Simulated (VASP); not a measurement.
# Sn3Se in VASP: further runs, part 2 of 2

VASP 6.6.1. The steps go on from the part before.

## Step 4: Single point, PBE

This run uses another cell than the first one, of 26.53 Å³/atom, 1.041 times its volume.

INCAR

```
PREC = Accurate
ENCUT = 520
EDIFF = 1E-6
ISMEAR = -1
SIGMA = 0.05
LREAL = F
LASPH = T
NELM = 80
ALGO = Normal
ISIF = 2
LWAVE = F
LCHARG = T
GGA = PE
LELF = T
LVHAR = T
NBANDS = 32
```

KPOINTS

```
Automatic mesh
0
Gamma
  6 6 6
```

POSCAR

```
Sn3Se
1.0
    0.0000000000      3.7578614887      3.7578614887
    3.7578614887      0.0000000000      3.7578614887
    3.7578614887      3.7578614887      0.0000000000
Sn Se
3 1
Direct
    0.5000000000      0.5000000000      0.5000000000
    0.7500000000      0.7500000000      0.7500000000
    0.2500000000      0.2500000000      0.2500000000
    0.0000000000      0.0000000000      0.0000000000
```

Potentials or basis: VASP PAW PBE potentials, release 64 (Sn_d, Se).

On the command line:

```sh
$ cat potpaw_PBE.64/Sn_d/POTCAR potpaw_PBE.64/Se/POTCAR > POTCAR
$ mpirun -np 1 vasp_std > vasp.out
```

OUTCAR:

```text
PREC = Accurate
   ENCUT = 520
   EDIFF = 1E-6
   ISMEAR = -1
   LREAL = F
   LASPH = T
   NELM = 80
   ISIF = 2
   GGA = PE

 ion  position               nearest neighbor table
   1  0.500  0.500  0.500-   3 3.25   3 3.25   3 3.25   2 3.25   3 3.25   2 3.25   2 3.25   2 3.25

   2  0.750  0.750  0.750-   1 3.25   1 3.25   1 3.25   1 3.25   4 3.25   4 3.25   4 3.25   4 3.25
                             3 3.76   3 3.76   3 3.76   3 3.76   3 3.76   3 3.76
   3  0.250  0.250  0.250-   4 3.25   4 3.25   4 3.25   1 3.25   4 3.25   1 3.25   1 3.25   1 3.25
                             2 3.76   2 3.76   2 3.76   2 3.76   2 3.76   2 3.76
[... 751 lines left out ...]
  -------------------------------------------------------------------------------------
  Total       -0.7489984     -0.7489984     -0.7489984     -0.0000000      0.0000000     -0.0000000
  in kB      -11.3067859    -11.3067859    -11.3067859     -0.0000000      0.0000000     -0.0000000
  external PRESSURE =     -11.3067859 kB  Pullay stress =       0.0000000 kB

 VOLUME and BASIS-vectors are now :
 -----------------------------------------------------------------------------
  energy-cutoff  :      520.00
  volume of cell :      106.13
      direct lattice vectors                 reciprocal lattice vectors
     0.000000000  3.757861489  3.757861489    -0.133054398  0.133054398  0.133054398
     3.757861489  0.000000000  3.757861489     0.133054398 -0.133054398  0.133054398
     3.757861489  3.757861489  0.000000000     0.133054398  0.133054398 -0.133054398

 POSITION                                       TOTAL-FORCE (eV/Angst)
 -----------------------------------------------------------------------------------
      3.75786      3.75786      3.75786         0.000000      0.000000      0.000000
      5.63679      5.63679      5.63679        -0.000000     -0.000000      0.000000
      1.87893      1.87893      1.87893         0.000000      0.000000     -0.000000
      0.00000      0.00000      0.00000         0.000000      0.000000      0.000000
 -----------------------------------------------------------------------------------
    total drift:                               -0.000000     -0.000000      0.000000

  FREE ENERGIE OF THE ION-ELECTRON SYSTEM (eV)
  ---------------------------------------------------
  free  energy   TOTEN  =       -14.8487512389 eV

  energy  without entropy=      -14.8161291714  energy(sigma->0) =      -14.83244021
```

Wall time 27 s (1 thread of Intel Xeon 6975P-C (Granite Rapids), shared host); peak memory 0.24 GiB.

What came out:

* Free energy: -14.8488 eV
* Pressure: -1.1 GPa
* Band gap on the k mesh: zero (band 24 reaches 7.60 eV, above the bottom of band 25 at 5.75 eV)

Levels at points of the mesh, in eV from the Fermi level:
| k point | band 20 | band 21 | band 22 | band 23 | band 24 | band 25 | band 26 | band 27 | band 28 | band 29 |
| --- | --- | --- | --- | --- | --- | --- | --- | --- | --- | --- |
| (0.00, 0.00, 0.00) | -2.79 | -2.79 | -2.79 | -1.24 | -1.24 | -1.24 | -0.52 | -0.52 | -0.52 | 4.12 |
| (0.50, 0.00, 0.00) | -3.28 | -3.28 | -2.08 | -2.08 | -0.89 | 0.32 | 2.07 | 2.07 | 3.50 | 3.50 |
| (0.50, 0.50, 0.00) | -4.69 | -4.69 | -0.37 | 0.44 | 0.44 | 0.93 | 2.71 | 2.71 | 3.17 | 4.02 |

Caveat: spin-orbit coupling is left out, which moves the levels of the heavy elements.

## Step 5: Single point, PBE (atoms moved at random)

INCAR

```
ALGO     = Normal         # electronic algorithm
EDIFF    = 1E-7           # SCF threshold, eV
ENCUT    = 520            # plane-wave cutoff, eV
GGA      = PE             # functional
ISIF     = 2              # what is computed and relaxed
ISMEAR   = -1             # smearing method
LASPH    = True           # aspherical terms in the spheres
LCHARG   = True           # write CHGCAR
LELF     = True           # ELF
LREAL    = False          # projectors in reciprocal space
LVHAR    = True         
LWAVE    = False          # write WAVECAR
NBANDS   = 32             # bands
NELM     = 80             # most SCF steps
PREC     = Accurate       # precision mode
SIGMA    = 0.05           # smearing width, eV
```

KPOINTS

```
k-points
0
Gamma
  6 6 6
```

POSCAR

```
Sn3Se
1.0
    0.0000000000      3.7331380000      3.7331380000
    3.7331380000      0.0000000000      3.7331380000
    3.7331380000      3.7331380000      0.0000000000
Sn Se
3 1
Direct
    0.5035010000      0.4920830000      0.5075440000
    0.7520090000      0.7470480000      0.7516390000
    0.2511160000      0.2466780000      0.2499370000
   -0.0056230000     -0.0007370000     -0.0014700000
```

On the command line:

```sh
$ cat potpaw_PBE.64/Sn_d/POTCAR potpaw_PBE.64/Se/POTCAR > POTCAR
$ mpirun -np 1 vasp_std > vasp.out
```

Wall time 2.5 min (1 thread of Intel Xeon 6975P-C (Granite Rapids), shared host); peak memory 0.46 GiB.

The run converged. Its results:

```yaml
Free_energy: -14.8531 eV
Pressure: -0.2 GPa
Largest_force: 0.146 eV/Å
Band_gap_on_the_k_mesh: zero (band 24 reaches 7.84 eV, above the bottom of band 25 at 5.93 eV)
```

Forces on the atoms (eV/Å):
```
Sn  -0.019 -0.145 -0.002
Sn  -0.004  0.023  0.000
Sn   0.010  0.035  0.004
Se   0.013  0.087 -0.002
```

Levels at points of the mesh, in eV from the Fermi level:
| k point | band 22 | band 23 | band 24 | band 25 | band 26 | band 27 |
| --- | --- | --- | --- | --- | --- | --- |
| (0.00, 0.00, 0.00) | -2.84 | -1.31 | -1.30 | -1.29 | -0.55 | -0.55 |
| (0.50, 0.00, 0.00) | -2.16 | -2.13 | -0.87 | 0.36 | 2.10 | 2.10 |
| (0.00, 0.50, 0.00) | -2.16 | -2.12 | -0.87 | 0.36 | 2.09 | 2.10 |
| (0.00, 0.00, 0.50) | -2.16 | -2.13 | -0.87 | 0.36 | 2.10 | 2.11 |
| (0.50, 0.50, 0.50) | -2.15 | -2.13 | -0.87 | 0.36 | 2.07 | 2.08 |
| (0.50, 0.50, 0.00) | -0.34 | 0.45 | 0.46 | 0.98 | 2.74 | 2.74 |
| (0.00, 0.50, 0.50) | -0.34 | 0.45 | 0.46 | 0.99 | 2.74 | 2.74 |
| (0.50, 0.00, 0.50) | -0.34 | 0.45 | 0.46 | 0.99 | 2.74 | 2.74 |

Caveat: the cell differs from its parent crystal (atoms moved at random); spin-orbit coupling is left out, which moves the levels of the heavy elements.

## Step 6: Relaxation of the atoms, PBEsol

This run uses another cell than the first one, of 26.01 Å³/atom, 1.020 times its volume.

INCAR

```
ALGO = Normal
EDIFF = 1E-6
EDIFFG = -0.01
ENCUT = 520
GGA = PS
IBRION = 2
ISIF = 2
ISMEAR = -1
LASPH = T
LCHARG = F
LREAL = F
LWAVE = F
NELM = 100
NSW = 60
PREC = Accurate
SIGMA = 0.05
```

KPOINTS

```
k-points
0
Gamma
  5 5 5
```

POSCAR

```
Sn3Se
1.0
    0.0000000000      3.7331380000      3.7331380000
    3.7331380000      0.0000000000      3.7331380000
    3.7331380000      3.7331380000      0.0000000000
Sn Se
3 1
Direct
    0.5000000000      0.5000000000      0.5000000000
    0.7500000000      0.7500000000      0.7500000000
    0.2500000000      0.2500000000      0.2500000000
    0.0000000000      0.0000000000      0.0000000000
```

Potentials or basis: VASP PAW PBE potentials, release 64 (Sn_d, Se).

On the command line:

```sh
$ cat potpaw_PBE.64/Sn_d/POTCAR potpaw_PBE.64/Se/POTCAR > POTCAR
$ mpirun -np 1 vasp_std > vasp.out
```

It took 21 s on 1 thread of Intel Xeon Platinum 8488C (Sapphire Rapids), shared host; peak memory 0.24 GiB.

Results (log left out):

```yaml
Free_energy: -16.6152 eV
Pressure_after_relaxing: -3.1 GPa
```

Final structure:
```yaml
crystal:
  lattice:
    - [0.00000, 3.73314, 3.73314]
    - [3.73314, 0.00000, 3.73314]
    - [3.73314, 3.73314, 0.00000]
  atoms:
    - { symbol: Sn, position: [0.50000, 0.50000, 0.50000] }
    - { symbol: Sn, position: [0.75000, 0.75000, 0.75000] }
    - { symbol: Sn, position: [0.25000, 0.25000, 0.25000] }
    - { symbol: Se, position: [0.00000, 0.00000, 0.00000] }
```

Levels at points of the mesh, in eV from the Fermi level:
```tsv
k point	band 21	band 22	band 23	band 24	band 25	band 26	band 27	band 28
(0.00, 0.00, 0.00)	-2.87	-2.84	-1.24	-1.24	-1.24	-0.50	-0.50	-0.50
```

Caveat: the relaxation stopped at its first step, so nothing moved; this odd mesh misses L, where the gap lies, so gap, dielectric constants and Born charges aren't listed; the bands computed are all filled at some k points, so no gap is given; the PAW data sets were made with another functional, which shifts forces and pressure a little; spin-orbit coupling is left out, which moves the levels of the heavy elements.

## Step 7: Summary

```csv
task,level,cell,k mesh,gap on the mesh (eV),pressure (GPa)
single point,PBE,"a = 5.244 Å, angles 60.0°, 4 atoms",6 × 6 × 6,none,0.8
single point,PBE,"a = 5.279 Å, angles 60.0°, 4 atoms",6 × 6 × 6,none,-0.2
single point,PBE,"a = 5.314 Å, angles 60.0°, 4 atoms",6 × 6 × 6,none,-1.1
relaxation of the atoms,PBEsol,"atoms relaxed from a = 5.279 Å, angles 60.0°, 4 atoms",5 × 5 × 5,-,-3.1
```

Alike in all rows: potentials or basis VASP PAW PBE potentials, release 64 (Sn_d, Se); no spin polarisation; cutoff (eV) 520; smearing fermi-dirac 0.05 eV.

Caveats: spin-orbit coupling is left out, which moves the levels of the heavy elements; the relaxation stopped at its first step, so nothing moved (some runs); the bands computed are all filled at some k points, so no gap is given (some runs); the PAW data sets were made with another functional, which shifts forces and pressure a little (some runs).

Total energies depend on the potentials used, so only differences within one code and one set of settings carry meaning.
